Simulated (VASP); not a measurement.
Runs of VASP 6.6.1 on GaN. The structure is that of space group Cmc2_1 (No. 36), or close to it. The cells are those of the table. 

```tsv
cell	gap on the mesh (eV)	pressure (GPa)	largest force (eV/Å)
a = 3.222, b = 3.097, c = 5.243 Å, angles 90.0, 90.0, 116.2°, 4 atoms	1.48	1.3	0.75
a = 3.222, b = 3.359, c = 5.243 Å, angles 90.0, 90.0, 124.2°, 4 atoms	(a)	(b)	0.87
a = 3.220, b = 3.132, c = 5.243 Å, angles 90.0, 90.0, 117.3°, 4 atoms	1.56	0.7	0.53
a = 3.221, b = 3.114, c = 5.243 Å, angles 90.0, 90.0, 116.7°, 4 atoms	1.52	1.0	0.64
```

Alike in all rows: task single point; level PBE; potentials or basis VASP PAW PBE potentials, release 64 (Ga_d, N); no spin polarisation; k mesh 12 × 12 × 6; cutoff (eV) 520; smearing gaussian 0.05 eV.

Problem. Estimate the missing entries.

Solution. (a) 1.43; (b) 1.6.

A k mesh can miss the band edges, and the runs leave out spin-orbit coupling on Ga.

Timing: 4 timed runs behind this (PBE single point; inputs of 4 atoms) took 3.5 to 8.5 min of wall time each, on one MPI rank of AMD EPYC 7R43 (Zen 3) or Intel Xeon 6975P-C. Launch command: `mpirun -np 1 vasp_std > vasp.out`. The hosts were shared with other jobs, which can slow a run.
